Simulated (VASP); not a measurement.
# Si: single point with PBE

Si:

```
CELL_PARAMETERS angstrom
4.58538 0.00257 0.00011
-0.00268 4.94682 0.00138
-0.00062 -0.00064 5.39714
ATOMIC_POSITIONS crystal
Si 0.99998 0.99993 0.27373
Si 0.99998 0.00004 0.77384
Si 0.50001 0.49997 0.02375
Si 0.49999 0.49998 0.52371
Si 0.49999 0.00005 0.10124
Si 0.50000 0.00003 0.60135
Si 0.00003 0.50005 0.85119
Si 0.00003 0.49997 0.35121
```

```yaml
Program: VASP 6.6.1
Task: single point
Functional: PBE
Potentials_or_basis: VASP PAW PBE potentials, release 64 (Si)
Cutoff: 520 eV
k_mesh: 4 × 4 × 4
Occupations: gaussian, width 0.2 eV
Spin: no spin polarisation
```

* Pressure: 0.0 GPa
* Largest force: 0.005 eV/Å
* Band gap on the k mesh: zero (bands 16 and 17 overlap by 2.79 eV)

Forces in eV/Å, atoms in the order of the input:
```
Si   0.001  0.001 -0.004
Si   0.001  0.000 -0.005
Si   0.001  0.002 -0.004
Si   0.001  0.001 -0.004
Si   0.000 -0.002  0.005
Si  -0.001 -0.001  0.003
Si  -0.001  0.000  0.005
Si  -0.002  0.000  0.005
```

Stress tensor (GPa, compression positive):
```
 0.04  0.00  0.01
 0.00 -0.01  0.00
 0.01  0.00 -0.18
```

Levels at points of the mesh, in eV from the Fermi level:
```csv
k point,band 13,band 14,band 15,band 16,band 17,band 18,band 19,band 20
"(0.00, 0.00, 0.00)",-2.69,-2.69,-2.22,-2.22,-2.06,-1.82,1.57,2.25
"(0.50, 0.00, 0.00)",-2.20,-2.20,-2.17,-2.17,0.83,0.83,1.22,1.22
"(0.00, 0.50, 0.00)",-1.63,-1.63,-1.31,-1.31,-0.98,-0.98,0.48,0.48
"(0.50, 0.50, 0.00)",0.11,0.11,0.12,0.12,2.98,2.98,2.98,2.98
"(0.00, 0.00, 0.50)",-1.85,-1.85,-1.31,-1.30,-0.72,-0.71,1.74,1.74
"(0.50, 0.00, 0.50)",-1.40,-1.39,-1.39,-1.39,1.80,1.81,1.81,1.81
"(0.00, 0.50, 0.50)",-1.60,-1.60,-1.60,-1.60,0.06,0.06,0.06,0.06
"(0.50, 0.50, 0.50)",-0.52,-0.52,-0.51,-0.51,2.04,2.04,2.04,2.04
```

Wall time 77 s on 1 thread of Intel(R) Xeon(R) Platinum 8259CL CPU @ 2.50GHz (Skylake/Cascade Lake) (shared host), peak memory 0.25 GiB.
